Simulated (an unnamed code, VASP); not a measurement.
One calculation of Lu, two programs

Contents of INCAR:

```
PREC     = Accurate       # precision mode
ENCUT    = 520            # plane-wave cutoff, eV
EDIFF    = 1E-6           # SCF threshold, eV
ISMEAR   = -1             # smearing method
SIGMA    = 0.2            # smearing width, eV
LREAL    = False          # projectors in reciprocal space
LASPH    = True           # aspherical terms in the spheres
NELM     = 100            # most SCF steps
ALGO     = Normal         # electronic algorithm
ISIF     = 2              # what is computed and relaxed
LWAVE    = False          # write WAVECAR
LCHARG   = True           # write CHGCAR
GGA      = CA             # functional
LELF     = True           # ELF
LVHAR    = True         
NBANDS   = 32             # bands
```

KPOINTS

```
regular mesh
0
Gamma
  11 11 6
```

File POSCAR:

```
Lu
1.0
    3.3823924653      0.0000000000      0.0000000000
   -1.6911962327      2.9292378005      0.0000000000
    0.0000000000      0.0000000000      5.2524129119
Lu
2
Direct
    0.3333333333      0.6666666667      0.2500000000
    0.6666666667      0.3333333333      0.7500000000
```

Input for the unnamed code:

```yaml
crystal:
  lattice:
    - [3.3823924653, 0.0, 0.0]
    - [-1.6911962327, 2.9292378005, 0.0]
    - [0.0, 0.0, 5.2524129119]
  atoms:
    - { symbol: Lu, position: [0.3333333333, 0.6666666667, 0.25] }
    - { symbol: Lu, position: [0.6666666667, 0.3333333333, 0.75] }
hamiltonian:
  xc: lda
  pseudopotentials:
    kind: paw
    paw:
      Lu: "pseudopotentials/Lu.paw"
basis:
  ecutwfc: 420
  fft_grid_basis: typed
kpoints:
  mp_grid: { grid: [11, 11, 6], shift: [0, 0, 0] }
magnetization:
  spin_polarized: false
scf:
  occupations: { method: fermi_dirac, width: 0.2 }
  lower_state_search: "off"
output:
  stress: true
  write_density: true
  write_potential: true
  elf: true
  volumetric_format: npy
```

Alike in both runs: task single point; functional LDA; k mesh 11 × 11 × 6; occupations fermi-dirac, width 0.2 eV; no spin polarisation.

|  | VASP | unnamed code |
| --- | --- | --- |
| version | VASP 6.6.1 | unnamed code |
| potentials or method | VASP PAW PBE potentials, release 64 (Lu) | plane waves (420 eV) with PAW, scalar-relativistic |
| plane-wave cutoff (eV) | 520 | 420 |
| valence electrons in the cell | 50 | 50 |

The unnamed code gave:

- pressure (GPa): 0.3
- traceless stress, the component that is largest in VASP (GPa): 0.49

Task: Which values does VASP return?

Result: Pressure (GPa): 0.6; traceless stress, the component that is largest in VASP (GPa): 0.52.

VASP's potentials were made for PBE, not for LDA, and the unnamed code warns of the same on its side. LDA's correlation is that of Perdew and Zunger in VASP and of Perdew and Wang (1992) in the unnamed code.

Spin-orbit coupling is off throughout.

Time and hardware:

- unnamed code: 1.8 s of wall time on 2 threads of an AMD EPYC 9R45 (Zen 5), started by `dft run input.yaml --threads 2 --pin off --max-ram 5120MiB --backend cpu --events-out ev --progress --plain --runs-dir out`.

Each time is that of a single run on a host shared with other jobs, which can slow it. A run may also have computed things that aren't shown. The unnamed code was a development build.
